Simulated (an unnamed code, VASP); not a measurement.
# One calculation of AlPH2, two programs

```
CELL_PARAMETERS angstrom
3.90644 0.00000 0.00000
-1.95322 3.38308 0.00000
0.00000 0.00000 21.10012
ATOMIC_POSITIONS crystal
Al 0.33333 0.66667 0.29452
P 0.66667 0.33333 0.25699
H 0.33333 0.66667 0.36967
H 0.66667 0.33333 0.18957
```

Alike in both runs: task single point; functional PBE; dispersion D3(BJ); k mesh 9 × 9 × 1; occupations gaussian, width 0.05 eV; no spin polarisation.

|  | VASP | unnamed code |
| --- | --- | --- |
| version | VASP 6.6.1 | unnamed code |
| potentials or method | VASP PAW PBE potentials, release 64 (Al, P, H), cutoff 400 eV | scalar-relativistic, plane waves, PAW |
| valence electrons in the cell | 10 | 10 |

The unnamed code gave:

| Quantity | Value |
| --- | --- |
| gap on the k mesh at the Fermi level (eV) | 3.20 |
| least direct gap on the mesh (eV) | 3.20 |
| rms of the force components (eV/Å) | 0.001 |

**Question.** What did VASP give for the same quantities?

**Answer.** gap on the k mesh at the Fermi level (eV): 3.19; least direct gap on the mesh (eV): 3.19; rms of the force components (eV/Å): 0.009.

Atom by atom the forces differ by 0.009 eV/Å (rms over components). The unnamed code's warnings: xc potential rough in thin density.

Time and hardware:

|  | VASP | unnamed code |
| --- | --- | --- |
| wall time | not given | 4 s |
| run on | 1 core | 1 thread |
| processor | AMD EPYC 7R43 (Zen 3) | Arm Neoverse V2 |
| launch command | `mpirun -np 1 vasp_std > vasp.out` | `dft run input.yaml --threads 1 --pin off --max-ram 3072MiB --backend cpu --events-out ev --progress --plain --runs-dir out` |

Each run was timed once on a host shared with other jobs, which can slow it. A run may also have computed things that aren't shown. The unnamed code was a development build. These times show the scale of the cost.
